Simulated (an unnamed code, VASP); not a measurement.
# CuW in VASP and in the unnamed code

```xyz
4
Lattice="3.5858 0.0000 0.0000 -1.7929 3.1054 0.0000 0.0000 0.0000 5.7286" Properties=species:S:1:pos:R:3 pbc="T T T"
Cu    0.0000    2.0703    1.4321
Cu    1.7929    1.0351    4.2964
W     0.0000    0.0000    0.0000
W     0.0000    0.0000    2.8643
```

Alike in both runs: functional PBE; k mesh 6 × 6 × 4; occupations gaussian, width 0.1 eV; no spin polarisation.

The unnamed code relaxed the structure, and its values are those at the end. VASP's run is a single point on that final structure, the one shown.

```csv
,VASP,unnamed code
version,VASP 6.6.1,unnamed code
potentials or method,"VASP PAW PBE potentials, release 64 (Cu, W_sv)","scalar-relativistic, plane waves, PAW"
plane-wave cutoff (eV),520,420
valence electrons in the cell,50,66
```

VASP gave:

* gap on the k mesh at the Fermi level (eV): none
* pressure (GPa): 0.3

Q: Which values does the unnamed code return?

A: gap on the k mesh at the Fermi level (eV): none; pressure (GPa): 0.0.

A gap of «none» marks a metal or a gap that the smearing closes. The functional is the same, so the differences come from potentials, cutoffs and numerics. VASP's potentials hold 50 valence electrons a cell and the unnamed code's 66, so a difference there can come from the potentials and not from the codes.

Neither program's run includes spin-orbit coupling.

Cost of the runs:

- unnamed code: 17 s of wall time on 1 thread of an Intel Xeon Platinum 8259CL (Skylake/Cascade Lake), started by `dft run input.yaml --threads 1 --pin off --max-ram 2560MiB --backend cpu --events-out ev --progress --plain --runs-dir out`.

Each time is that of a single run on a host shared with other jobs, which can slow it. The unnamed code's time covers its whole relaxation, of 5 steps. The unnamed code was a development build. These times show the scale of the cost.
